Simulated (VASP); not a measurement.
# GaN (P6_3mc) in VASP: notebook, part 2 of 2

VASP 6.6.1.

### 3 Single point, r2SCAN (biaxial strain in the a-b plane: +4.0 %, then relaxed in part)

POSCAR

```
GaN
1.0
    3.3104207836      0.0000000000      0.0000000000
   -1.6552103918      2.8669084958      0.0000000000
    0.0000000000      0.0000000000      5.0865813062
Ga N
2 2
Direct
    0.6666666667      0.3333333333      0.4947587885
    0.3333333333      0.6666666667      0.9947587885
    0.6666666667      0.3333333333      0.8802412115
    0.3333333333      0.6666666667      0.3802412115
```

INCAR.step1

```
ALGO = Normal
EDIFF = 1E-4
ENCUT = 520
GGA = PE
ISMEAR = 0
LASPH = True
LCHARG = False
LREAL = False
LWAVE = True
NBANDS = 26
NELM = 60
PREC = Accurate
SIGMA = 0.02
```

INCAR.step2

```
ALGO = Normal
EDIFF = 1E-6
ENCUT = 520
ISIF = 2
ISMEAR = 0
ISTART = 1
LASPH = True
LCHARG = False
LMIXTAU = True
LREAL = False
LWAVE = False
METAGGA = R2SCAN
NBANDS = 26
NELM = 60
PREC = Accurate
SIGMA = 0.02
```

KPOINTS

```
k-points
0
Gamma
  12 12 6
```

Potentials or basis: VASP PAW PBE potentials, release 64 (Ga_d, N).

Launch:

```sh
> cat potpaw_PBE.64/Ga_d/POTCAR potpaw_PBE.64/N/POTCAR > POTCAR
> cp INCAR.step1 INCAR
> mpirun -np 1 vasp_std > vasp.out
> cp INCAR.step2 INCAR
> mpirun -np 1 vasp_std > vasp.out
```

OUTCAR:

```text
EDIFF = 1E-6
   ENCUT = 520
   ISIF = 2
   ISMEAR = 0
   ISTART = 1
   LASPH = True
   LREAL = False
   METAGGA = R2SCAN
   NELM = 60
   PREC = Accurate

 ion  position               nearest neighbor table
   1  0.667  0.333  0.495-   3 1.96   4 2.00   4 2.00   4 2.00
   2  0.333  0.667  0.995-   4 1.96   3 2.00   3 2.00   3 2.00
   3  0.667  0.333  0.880-   1 1.96   2 2.00   2 2.00   2 2.00
   4  0.333  0.667  0.380-   2 1.96   1 2.00   1 2.00   1 2.00

  LATTYP: Found a hexagonal cell.
[... 890 lines left out ...]
     25      16.1624      0.00000
     26      17.7454      0.00000

 [... further k-points ...]
[... 5 lines left out ...]
  --------------------------------------------------------------------------------------
  -------------------------------------------------------------------------------------
  Total       -4.3774507     -4.3774507      0.2830043      0.0000000      0.0000000      0.0000000
  in kB     -145.2810018   -145.2810018      9.3924864      0.0000000      0.0000000      0.0000000
  external PRESSURE =     -93.7231724 kB  Pullay stress =       0.0000000 kB

 VOLUME and BASIS-vectors are now :
 -----------------------------------------------------------------------------
  energy-cutoff  :      520.00
  volume of cell :       48.28
      direct lattice vectors                 reciprocal lattice vectors
     3.310420784  0.000000000  0.000000000     0.302076402  0.174403892  0.000000000
    -1.655210392  2.866908496  0.000000000     0.000000000  0.348807784  0.000000000
     0.000000000  0.000000000  5.086581306     0.000000000  0.000000000  0.196595698

 POSITION                                       TOTAL-FORCE (eV/Angst)
 -----------------------------------------------------------------------------------
      1.65521      0.95564      2.51663        -0.000000     -0.000000     -0.009234
     -0.00000      1.91127      5.05992         0.000000      0.000000     -0.009234
      1.65521      0.95564      4.47742        -0.000000      0.000000      0.009234
     -0.00000      1.91127      1.93413        -0.000000     -0.000000      0.009234
 -----------------------------------------------------------------------------------
    total drift:                                0.000001      0.000002      0.034094

  FREE ENERGIE OF THE ION-ELECTRON SYSTEM (eV)
  ---------------------------------------------------
  free  energy   TOTEN  =       -43.6538800223 eV

  energy  without entropy=      -43.6538800223  energy(sigma->0) =      -43.65388002
```

Run time: 3.5 min. Hardware: 1 thread of Intel Xeon 6975P-C (Granite Rapids), shared host; peak memory 0.23 GiB.

Results:

```yaml
Free_energy: -43.6539 eV
Pressure: -9.4 GPa
Largest_force: 0.009 eV/Å
Band_gap_on_the_k_mesh: 1.81 eV
```

Forces on the atoms (eV/Å):
```
Ga   0.000  0.000 -0.009
Ga   0.000  0.000 -0.009
N    0.000  0.000  0.009
N    0.000  0.000  0.009
```

Caveat: the cell differs from its parent crystal (biaxial strain in the a-b plane: +4.0 %, then relaxed in part); the stress differs along the axes, from -15 to 1 GPa; the PAW data sets were made with another functional, which shifts forces and pressure a little.

### 4 Single point, r2SCAN

This run uses another cell than the first one, of 12.07 Å³/atom.

POSCAR is that of step 3.

INCAR.step1

```
SYSTEM = GaN
ALGO = Normal ; EDIFF = 1E-4
ENCUT = 520 ; GGA = PE
ISMEAR = 0 ; LASPH = .True.
LCHARG = .False. ; LREAL = .False.
LWAVE = .True. ; NBANDS = 26
NELM = 80 ; PREC = Accurate
SIGMA = 0.02
```

INCAR.step2

```
SYSTEM = GaN
ALGO = Normal ; EDIFF = 1E-7
ENCUT = 520 ; ISIF = 2
ISMEAR = 0 ; ISTART = 1
LASPH = .True. ; LCHARG = .False.
LMIXTAU = .True. ; LREAL = .False.
LWAVE = .False. ; METAGGA = R2SCAN
NBANDS = 26 ; NELM = 80
PREC = Accurate ; SIGMA = 0.02
```

KPOINTS

```
k-points
0
Gamma
  12 12 6
  0 0 0
```

Launch:

```sh
> cat potpaw_PBE.64/Ga_d/POTCAR potpaw_PBE.64/N/POTCAR > POTCAR
> cp INCAR.step1 INCAR
> mpirun -np 1 vasp_std > vasp.out
> cp INCAR.step2 INCAR
> mpirun -np 1 vasp_std > vasp.out
```

Run time: 4.5 min. Hardware: 1 thread of Intel Xeon 6975P-C (Granite Rapids), shared host; peak memory 0.23 GiB.

Results (log left out):

* Free energy: -43.6539 eV
* Pressure: -9.3 GPa
* Largest force: 0.009 eV/Å
* Band gap on the k mesh: 1.81 eV

Forces in eV/Å, atoms in the order of the input:
```
Ga   0.000  0.000 -0.009
Ga   0.000  0.000 -0.009
N    0.000  0.000  0.009
N    0.000  0.000  0.009
```

Stress tensor (GPa, compression positive):
```
-14.51   0.00   0.00
  0.00 -14.51   0.00
  0.00   0.00   0.96
```

Levels at points of the mesh, in eV from the valence-band top:
```csv
k point,band 15,band 16,band 17,band 18,band 19,band 20,band 21,band 22
"(0.00, 0.00, 0.00)",-1.40,-0.23,-0.23,0.00,1.81,3.65,9.60,9.60
"(0.50, 0.00, 0.00)",-4.13,-3.02,-2.15,-1.11,4.81,5.58,6.70,8.80
"(0.00, 0.00, 0.50)",-0.83,-0.83,-0.83,-0.83,4.03,4.03,8.93,8.93
"(0.50, 0.00, 0.50)",-2.15,-2.15,-1.70,-1.70,4.65,4.65,7.96,7.96
```

Caveat: the stress differs along the axes, from -15 to 1 GPa; the PAW data sets were made with another functional, which shifts forces and pressure a little.
